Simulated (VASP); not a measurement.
A run of VASP 6.6.1:

INCAR

```
SYSTEM = Rh
PREC = Accurate
ENCUT = 500
EDIFF = 1E-6
ISMEAR = 0
SIGMA = 0.1
LREAL = .False.
LASPH = .True.
NELM = 120
ALGO = Normal
ISIF = 2
LWAVE = .False.
LCHARG = .False.
GGA = PE
NBANDS = 14
GGA_COMPAT = .False.
```

File KPOINTS:

```
Automatic mesh
0
Gamma
  18 18 18
  0 0 0
```

The input POSCAR:

```
Rh
1.0
    0.0000000000      1.9150505866      1.9150505866
    1.9150505866      0.0000000000      1.9150505866
    1.9150505866      1.9150505866      0.0000000000
Rh
1
Direct
    0.0000000000      0.0000000000      0.0000000000
```

Potentials or basis: VASP PAW PBE potentials, release 64 (Rh_pv).

Launch:

```bash
$ cat potpaw_PBE.64/Rh_pv/POTCAR > POTCAR
$ mpirun -np 1 vasp_std > vasp.out
```

Hardware: 1 thread of Intel(R) Xeon(R) Processor (Emerald Rapids), with other jobs on the host.

Estimate the wall time of this run.

It took 23 s on 1 thread of Intel(R) Xeon(R) Processor (Emerald Rapids), on a shared host, peak memory 0.15 GiB. Counts: scf iterations 11, k points 195.
